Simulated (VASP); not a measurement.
A run of VASP 6.6.1 is set up as follows.

INCAR

```
SYSTEM = AlCdO4
PREC = Accurate
ENCUT = 600
EDIFF = 1E-7
ISMEAR = 0
SIGMA = 0.1
LREAL = .FALSE.
LASPH = .TRUE.
NELM = 100
ALGO = Normal
ISIF = 3
LWAVE = .FALSE.
LCHARG = .FALSE.
GGA = PE
IBRION = 2
NSW = 100
EDIFFG = -0.01
```

File KPOINTS:

```
regular mesh
0
G
  12 12 6
  0 0 0
```

POSCAR

```
AlCdO4
1.0
    3.4531768143      0.0000000000      0.0000000000
    0.0000000000      3.4531768143      0.0000000000
    0.0000000000      0.0000000000      6.6039832682
Al Cd O
1 1 4
Direct
    0.0000000000      0.0000000000      0.0000000000
    0.5000000000      0.5000000000      0.5000000000
    0.0000000000      0.0000000000      0.6199274343
    0.5000000000      0.0000000000      0.0000000000
    0.0000000000      0.5000000000      0.0000000000
    0.0000000000      0.0000000000      0.3800725657
```

Potentials or basis: VASP PAW PBE potentials, release 64 (Al, Cd, O).

The run is started by

```console
$ cat potpaw_PBE.64/Al/POTCAR potpaw_PBE.64/Cd/POTCAR potpaw_PBE.64/O/POTCAR > POTCAR
$ mpirun -np 1 vasp_std > vasp.out
```

What does it give for the relaxed cell?

a = 3.459 Å, b = 3.459 Å, c = 6.499 Å, α = 90.00°, β = 90.00°, γ = 90.00°.

Estimate the space group after relaxing (to 0.1 Å).

P4/mmm (No. 123).

Predict the band gap on the k mesh.

zero (an odd number of electrons rules out a gap without spin polarisation).

Estimate the relaxed volume.

12.96 Å³/atom.

Final structure:
```cif
data_structure
_symmetry_space_group_name_H-M 'P 1'
_symmetry_Int_Tables_number 1
_cell_length_a 3.4587
_cell_length_b 3.4587
_cell_length_c 6.4993
_cell_angle_alpha 90.000
_cell_angle_beta 90.000
_cell_angle_gamma 90.000
_cell_volume 77.75
loop_
_atom_site_label
_atom_site_type_symbol
_atom_site_fract_x
_atom_site_fract_y
_atom_site_fract_z
_atom_site_occupancy
Al1 Al 0.00000 0.00000 0.00000 1
Cd1 Cd 0.50000 0.50000 0.50000 1
O1 O 0.00000 0.00000 0.62222 1
O2 O 0.50000 0.00000 0.00000 1
O3 O 0.00000 0.50000 0.00000 1
O4 O 0.00000 0.00000 0.37778 1
```

Caveat: an odd number of electrons without spin polarisation forces a metal; a magnetic or distorted state may lie lower.

Cost: the PBE cell relaxation behind this (6 atoms in its input) took 22 min of wall time on one MPI rank of Intel Xeon 6975P-C (Granite Rapids). The host was shared, so the time is rough.
